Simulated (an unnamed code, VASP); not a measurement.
**Zn: VASP beside the unnamed code**

File POSCAR:

```
Zn
1.0
    0.0000000000      1.9777881408      1.9777881408
    1.9777881408      0.0000000000      1.9777881408
    1.9777881408      1.9777881408      0.0000000000
Zn
1
Direct
    0.0000000000      0.0000000000      0.0000000000
```

Contents of INCAR.step1:

```
  PREC = Accurate
  ENCUT = 520
  EDIFF = 1E-5
  ISMEAR = -1
  SIGMA = 0.05
  LREAL = False
  LASPH = True
  NELM = 60
  ALGO = Normal
  ISIF = 2
  LWAVE = True
  LCHARG = False
  GGA = PE
  NBANDS = 12
```

INCAR.step2

```
  PREC = Accurate
  ENCUT = 520
  EDIFF = 1E-6
  ISMEAR = -1
  SIGMA = 0.05
  LREAL = False
  LASPH = True
  NELM = 60
  ALGO = Normal
  ISIF = 2
  LWAVE = False
  LCHARG = False
  GGA = PE
  LHFCALC = True
  AEXX = 0.25
  PRECFOCK = Normal
  ISTART = 1
  NBANDS = 12
```

File KPOINTS:

```
regular mesh
0
Gamma
  8 8 8
```

Contents of input:

```
crystal:
  lattice:
    - [0.0, 1.9777881408, 1.9777881408]
    - [1.9777881408, 0.0, 1.9777881408]
    - [1.9777881408, 1.9777881408, 0.0]
  atoms:
    - { symbol: Zn, position: [0.0, 0.0, 0.0] }
hamiltonian:
  xc: pbe0
  pseudopotentials: { kind: paw }
kpoints:
  mp_grid: { grid: [8, 8, 8] }
scf:
  occupations: { method: fermi_dirac, width: 0.05 }
output:
  forces: true
  stress: true
  eigenvalues: true
```

Alike in both runs: task single point; functional PBE0; k mesh 8 × 8 × 8; occupations fermi-dirac, width 0.05 eV; no spin polarisation.

```csv
,VASP,unnamed code
version,VASP 6.6.1,unnamed code
potentials or method,"VASP PAW PBE potentials, release 64 (Zn)",unnamed-code PAW
plane-wave cutoff (eV),520,420
valence electrons in the cell,12,12
```

```csv
,VASP,unnamed code,unnamed code less VASP
gap on the k mesh at the Fermi level (eV),none,none,-
pressure (GPa),-1.3,-1.3,+0.09
```

A gap of «none» marks a metal or a gap that the smearing closes. With one functional, cell and mesh, what is left measures potentials, basis and numerics.

Cost of the runs:

|  | VASP | unnamed code |
| --- | --- | --- |
| wall time | not given | 28 s |
| run on | 1 core | 2 threads |
| processor | AMD EPYC 9R45 (Zen 5) | AMD EPYC 7R13 (Zen 3) |
| GPUs | none | 1 NVIDIA H100 GPU |
| launch command | `mpirun -np 1 vasp_std > vasp.out` | not recorded |

Each time is that of a single run on a shared host, so it is rough. A time includes anything else that the run computed. The unnamed code was a development build.
